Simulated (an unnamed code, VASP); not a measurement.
Two plane-wave programs on Re2Sb

```xyz
3
Lattice="4.3829 0.0000 0.0000 -2.1914 3.7957 0.0000 0.0000 0.0000 3.3082" Properties=species:S:1:pos:R:3 pbc="T T T"
Re    0.0000    2.5305    1.6541
Re    2.1914    1.2652    1.6541
Sb    0.0000    0.0000    0.0000
```

Alike in both runs: task relaxation of cell and atoms; functional PBE; k mesh 12 × 12 × 14; occupations gaussian, width 0.1 eV; no spin polarisation.

```csv
,VASP,unnamed code
version,VASP 6.6.1,unnamed code
potentials or method,"VASP PAW PBE potentials, release 64 (Re, Sb)","scalar-relativistic, plane waves, PAW"
plane-wave cutoff (eV),600,420
valence electrons in the cell,19,45
```

VASP gave:

- gap on the k mesh at the Fermi level, each at its own relaxed structure (eV): none
- relaxed volume (Å³/atom): 18.33
- relaxed length of the cell vector where the two differ most in proportion (Å): 3.321

Problem. Estimate the unnamed code's values.

Solution. gap on the k mesh at the Fermi level, each at its own relaxed structure (eV): none; relaxed volume (Å³/atom): 18.32; relaxed length of the cell vector where the two differ most in proportion (Å): 3.306.

A gap of «none» marks a metal or a gap that the smearing closes. VASP's potentials hold 19 valence electrons a cell and the unnamed code's 45, so a difference there can come from the potentials and not from the codes.

Neither program's run includes spin-orbit coupling.

Time and hardware:

- unnamed code: 90 s of wall time on 1 thread of an Arm Neoverse N1, started by `dft run input.yaml --threads 1 --pin off --max-ram 2560MiB --backend cpu --events-out ev --progress --plain --runs-dir out`.

Each run was timed once on a host shared with other jobs, which can slow it. The unnamed code's time covers its whole relaxation, of 4 steps. The unnamed code was a development build. These times show the scale of the cost.
